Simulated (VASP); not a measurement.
# CdS4 (P6/mmm) in VASP: relaxation of cell and atoms with PBE

Aim: the relaxation of cell and atoms of CdS4 with PBE.

All numbers are computed with VASP 6.6.1; they aren't measurements. Logs are shortened: lines on timing, memory, paths and dates and some standing lists are left out, and cuts for length are marked.

## Step 1: The cell of the first run

The structure is hexagonal, space group P6/mmm (No. 191). Conventional cell: a = 5.428 Å, b = 5.428 Å, c = 4.998 Å, α = 90.00°, β = 90.00°, γ = 120.00°. Cd (site symmetry 6/mmm) has 8 S at 2.50 to 2.71 Å within 3.3 Å. Within 3.7 Å of S (site symmetry mmm) lie 8 S at 2.71 to 3.69 Å and 2 Cd at 2.71 Å. Within 3.3 Å of S (site symmetry 6/mmm) lie 2 Cd at 2.50 Å.

The cell was generated, and may not be a known phase.

## Step 2: Relaxation of cell and atoms, PBE

Input file INCAR:

```
SYSTEM = CdS4
PREC = Accurate
ENCUT = 600
EDIFF = 1E-7
ISMEAR = 0
SIGMA = 0.1
LREAL = .FALSE.
LASPH = .TRUE.
NELM = 60
ALGO = Normal
ISIF = 3
LWAVE = .FALSE.
LCHARG = .FALSE.
GGA = PE
IBRION = 2
NSW = 100
EDIFFG = -0.01
```

Input file KPOINTS:

```
Automatic mesh
0
G
  12 12 8
  0 0 0
```

Input file POSCAR:

```
CdS4
1.0
    5.4277627194      0.0000000000      0.0000000000
   -2.7138813597      4.7005804007      0.0000000000
    0.0000000000      0.0000000000      4.9980152989
Cd S
1 4
Direct
    0.0000000000      0.0000000000      0.0000000000
    0.5000000000      0.0000000000      0.0000000000
    0.0000000000      0.5000000000      0.0000000000
    0.5000000000      0.5000000000      0.0000000000
    0.0000000000      0.0000000000      0.5000000000
```

Potentials or basis: VASP PAW PBE potentials, release 64 (Cd, S).

Command:

```bash
> cat potpaw_PBE.64/Cd/POTCAR potpaw_PBE.64/S/POTCAR > POTCAR
> mpirun -np 1 vasp_std > vasp.out
```

OUTCAR:

```text
SYSTEM = CdS4
   PREC = Accurate
   ENCUT = 600
   EDIFF = 1E-7
   ISMEAR = 0
   LREAL = .FALSE.
   LASPH = .TRUE.
   NELM = 60
   ISIF = 3
   GGA = PE
   IBRION = 2
   NSW = 100
   EDIFFG = -0.01

 ion  position               nearest neighbor table
   1  0.000  0.000  0.000-   5 2.50   5 2.50   3 2.71   4 2.71   3 2.71   4 2.71   2 2.71   2 2.71

   2  0.500  0.000  0.000-   3 2.71   4 2.71   4 2.71   3 2.71   1 2.71   1 2.71
   3  0.000  0.500  0.000-   1 2.71   2 2.71   1 2.71   2 2.71   4 2.71   4 2.71
   4  0.500  0.500  0.000-   1 2.71   2 2.71   2 2.71   1 2.71   3 2.71   3 2.71
   5  0.000  0.000  0.500-   1 2.50   1 2.50

  LATTYP: Found a hexagonal cell.
 ALAT       =     5.4277627194
 C/A-ratio  =     0.9208242065

  Lattice vectors:

 A1 = (   5.4277627194,   0.0000000000,   0.0000000000)
 A2 = (  -2.7138813597,   4.7005804007,   0.0000000000)
 A3 = (   0.0000000000,   0.0000000000,   4.9980152989)

Analysis of symmetry for initial positions (statically):
=====================================================================
 Subroutine PRICEL returns:
 Original cell was already a primitive cell.

 Routine SETGRP: Setting up the symmetry group for a
 hexagonal supercell.

 Subroutine GETGRP returns: Found 24 space group operations
 (whereof 24 operations were pure point group operations)
 out of a pool of 24 trial point group operations.

The static configuration has the point symmetry D_6h.

Analysis of symmetry for dynamics (positions and initial velocities):
=====================================================================
 Subroutine PRICEL returns:
 Original cell was already a primitive cell.

 Routine SETGRP: Setting up the symmetry group for a
 hexagonal supercell.

 Subroutine GETGRP returns: Found 24 space group operations
 (whereof 24 operations were pure point group operations)
 out of a pool of 24 trial point group operations.

The dynamic configuration has the point symmetry D_6h.

 Subroutine INISYM returns: Found 24 space group operations
 (whereof 24 operations are pure point group operations),
 and found     1 'primitive' translations

----------------------------------------------------------------------------------------

                                     Primitive cell

  volume of cell :     127.5175

  direct lattice vectors                    reciprocal lattice vectors
     5.427762719  0.000000000  0.000000000     0.184237973  0.106369843  0.000000000
    -2.713881360  4.700580401  0.000000000     0.000000000  0.212739686  0.000000000
     0.000000000  0.000000000  4.998015299     0.000000000  0.000000000  0.200079420

  length of vectors
     5.427762719  5.427762719  4.998015299     0.212739686  0.212739686  0.200079420

  position of ions in fractional coordinates (direct lattice)
     0.000000000  0.000000000  0.000000000
     0.500000000  0.000000000  0.000000000
     0.000000000  0.500000000  0.000000000
     0.500000000  0.500000000  0.000000000
     0.000000000  0.000000000  0.500000000

  ion indices of the primitive-cell ions
   primitive index   ion index
                 1           1
                 2           2
                 3           3
                 4           4
                 5           5

----------------------------------------------------------------------------------------

 KPOINTS: Automatic mesh

Automatic generation of k-mesh.
 Grid dimensions read from file:
 generate k-points for:   12   12    8

 Generating k-lattice:

  Cartesian coordinates                     Fractional coordinates (reciprocal lattice)
     0.015353164  0.008864154  0.000000000     0.083333333  0.000000000  0.000000000
     0.000000000  0.017728307  0.000000000     0.000000000  0.083333333  0.000000000
     0.000000000  0.000000000  0.025009927     0.000000000  0.000000000  0.125000000

  Length of vectors
     0.017728307  0.017728307  0.025009927

  Shift w.r.t. Gamma in fractional coordinates (k-lattice)
     0.000000000  0.000000000  0.000000000

 Subroutine IBZKPT returns following result:
 ===========================================

 Found     95 irreducible k-points:

 Following reciprocal coordinates:
            Coordinates               Weight
  0.000000  0.000000  0.000000      1.000000
  0.083333 -0.000000  0.000000      6.000000
  0.166667  0.000000  0.000000      6.000000
  0.250000 -0.000000  0.000000      6.000000
  0.333333 -0.000000  0.000000      6.000000
  0.416667 -0.000000  0.000000      6.000000
[... 16 lines left out ...]
  0.250000 -0.000000  0.125000     12.000000
  0.333333 -0.000000  0.125000     12.000000
 [... further k-points ...]
   k-points           NKPTS =     95   k-points in BZ     NKDIM =     95   number of bands    NBANDS=     22
   number of dos      NEDOS =    301   number of ions     NIONS =      5
   total plane-waves  NPLWV =  92160
   dimension x,y,z NGX =    48 NGY =   48 NGZ =   40
   dimension x,y,z NGXF=    96 NGYF=   96 NGZF=   80
   ions per type =               1   4
   NGX,Y,Z   is equivalent  to a cutoff of  14.70, 14.70, 13.30 a.u.
   NGXF,Y,Z  is equivalent  to a cutoff of  29.40, 29.40, 26.61 a.u.
 SYSTEM =  CdS4
   PREC   = accura    normal or accurate (medium, high low for compatibility)
   ISTART =      0    job   : 0-new  1-cont  2-samecut
   ICHARG =      2    charge: 1-file 2-atom 10-const
   ISPIN  =      1    spin polarized calculation?
   LNONCOLLINEAR =      F non collinear calculations
   LSORBIT =      F    spin-orbit coupling
   LASPH  =      T    aspherical Exc in radial PAW
   ENCUT  =  600.0 eV  44.10 Ry    6.64 a.u.  10.84 10.84  9.98*2*pi/ulx,y,z
   NELM   =     60;   NELMIN=  2; NELMDL= -5     # of ELM steps
   EDIFF  = 0.1E-06   stopping-criterion for ELM
   LREAL  =      F    real-space projection
   EDIFFG = -.1E-01   stopping-criterion for IOM
   NSW    =    100    number of steps for IOM
   IBRION =      2    ionic relax: 0-MD 1-quasi-New 2-CG
   NFREE  =      1    steps in history (QN), initial steepest desc. (CG)
   ISIF   =      3    stress and relaxation
   ISYM   =      2    0-nonsym 1-usesym 2-fastsym
   POTIM  = 0.5000    time-step for ionic-motion
   TEBEG  =    0.0;   TEEND  =   0.0 temperature during run
   PSTRESS=    0.0 pullay stress
   NELECT =      36.0000    total number of electrons
   NUPDOWN=      -1.0000    fix difference up-down
   EMIN   =  10.00;   EMAX   =-10.00  energy-range for DOS
   EFERMI =   0.00;   METHOD = LEGACY
   ISMEAR =     0;   SIGMA  =   0.10  broadening in eV -4-tet -1-fermi 0-gaus
   EFERMI_NEDOS =   21; number of points for ismear=-14 and -15
   IALGO  =     38    algorithm
   IMIX   =      4    mixing-type and parameters
     AMIX     =   0.40;   BMIX     =  1.00
     AMIX_MAG =   1.60;   BMIX_MAG =  1.00
  volume/ion in A,a.u.               =      25.50       172.11
  Fermi-wavevector in a.u.,A,eV,Ry     =   1.073954  2.029479 15.692650  1.153377
  Thomas-Fermi vector in A             =   2.209768
   LORBIT       =      0    0 simple, 1 ext, 2 COOP (PROOUT), +10 PAW based schemes
   GGA     = PE    functional components
   LHFCALC =     F    Hartree Fock is set to
   AEXX    =    0.0000 exact exchange contribution
   IVDW    =     0    specifies the selected vdW correction
   LEPSILON=     F    determine dielectric tensor
   LRPA    =     F    only Hartree local field effects (RPA)
 conjugate gradient relaxation of ions
 non-spin polarized calculation
 Gauss-broadening in eV      SIGMA  =   0.10
  energy-cutoff  :      600.00
  volume of cell :      127.52
 maximum number of plane-waves:      4288
 NGX is ok and might be reduce to    48

--------------------------------------- Ionic step        1  -------------------------------------------

 number of electron      36.0000000 magnetization

 Free energy of the ion-electron system (eV)
  ---------------------------------------------------
  ext. energy  EPLUGINS =         0.00000000
  ---------------------------------------------------
  free energy    TOTEN  =       -13.06980708 eV

  energy without entropy =      -13.02815437  energy(sigma->0) =      -13.04898073

------------------------ aborting loop because EDIFF is reached ----------------------------------------

  FORCE on cell =-STRESS in cart. coord.  units (eV):
  Direction    XX          YY          ZZ          XY          YZ          ZX
  --------------------------------------------------------------------------------------
  -------------------------------------------------------------------------------------
  Total       -0.0385208     -0.0385208      0.5167710      0.0000000     -0.0000000      0.0000000
  in kB       -0.4839890     -0.4839890      6.4929007      0.0000000     -0.0000000      0.0000000
  external PRESSURE =       1.8416409 kB  Pullay stress =       0.0000000 kB
[... 63 lines left out ...]
  energy  without entropy=      -13.0295595694  energy(sigma->0) =      -13.05056337

--------------------------------------- Ionic step        3  -------------------------------------------

 number of electron      35.9999995 magnetization

 Free energy of the ion-electron system (eV)
  ---------------------------------------------------
  ext. energy  EPLUGINS =         0.00000000
  ---------------------------------------------------
  free energy    TOTEN  =       -13.07183603 eV

  energy without entropy =      -13.02957393  energy(sigma->0) =      -13.05070498

 E-fermi :   1.2902     XC(G=0):  -8.5984

 val. band max:        1.2897621393   @ k =   0.3333   0.2500   0.1250
 cond. band min:       1.2931382482   @ k =   0.1667   0.1667   0.0000
 fundamental gap:      0.0033761089
 Fermi energy:         1.2901890132

 k-point     1 :       0.0000    0.0000    0.0000
  band No.  band energies     occupation
      1     -12.9190      2.00000
      2     -10.2292      2.00000
      3      -9.8285      2.00000
      4      -9.8285      2.00000
      5      -6.5553      2.00000
      6      -6.5553      2.00000
[... 574 lines left out ...]
      6      -6.8125      2.00000
[... 14 lines left out ...]
     21       3.9834      0.00000
     22       4.0936      0.00000

 [... further k-points ...]
[... 5 lines left out ...]
  --------------------------------------------------------------------------------------
  -------------------------------------------------------------------------------------
  Total       -0.0382415     -0.0382415     -0.0359996      0.0000000     -0.0000000      0.0000000
  in kB       -0.4770467     -0.4770467     -0.4490800      0.0000000     -0.0000000      0.0000000
  external PRESSURE =      -0.4677244 kB  Pullay stress =       0.0000000 kB
[... 20 lines left out ...]
  FREE ENERGIE OF THE ION-ELECTRON SYSTEM (eV)
  ---------------------------------------------------
  free  energy   TOTEN  =       -13.0718360289 eV

  energy  without entropy=      -13.0295739330  energy(sigma->0) =      -13.05070498

 reached required accuracy - stopping structural energy minimisation
```

Wall time 31 min (1 thread of Intel Xeon 8259CL, shared host); peak memory 0.48 GiB.

What came out:

| Property | Result |
| --- | --- |
| Free energy | -13.0718 eV |
| Relaxed volume | 25.69 Å³/atom |
| Relaxed cell | a = 5.424 Å, b = 5.424 Å, c = 5.040 Å, α = 90.00°, β = 90.00°, γ = 120.00° |
| Space group after relaxing (to 0.1 Å) | P6/mmm (No. 191) |
| Energy gained by relaxing | 0.4 meV/atom |
| Ionic steps | 3 |
| Pressure after relaxing | 0.0 GPa |
| Band gap on the k mesh | zero (bands 18 and 19 overlap by 0.67 eV) |

The path:
```
step  energy change (eV)  largest force (eV/Å)  pressure (GPa)  volume (Å³)
   1              0.0000                0.0000            0.18       127.52
   2             -0.0018                0.0000            0.05       128.06
   3             -0.0020                0.0000           -0.05       128.44
```

Final structure:
```yaml
crystal:
  lattice:
    - [5.42434, 0.00000, 0.00000]
    - [-2.71217, 4.69761, 0.00000]
    - [0.00000, 0.00000, 5.04035]
  atoms:
    - { symbol: Cd, position: [0.00000, 0.00000, 0.00000] }
    - { symbol: S, position: [0.50000, 0.00000, 0.00000] }
    - { symbol: S, position: [0.00000, 0.50000, 0.00000] }
    - { symbol: S, position: [0.50000, 0.50000, 0.00000] }
    - { symbol: S, position: [0.00000, 0.00000, 0.50000] }
```

Caveat: semilocal functionals underestimate gaps, and a narrow one can read as zero.
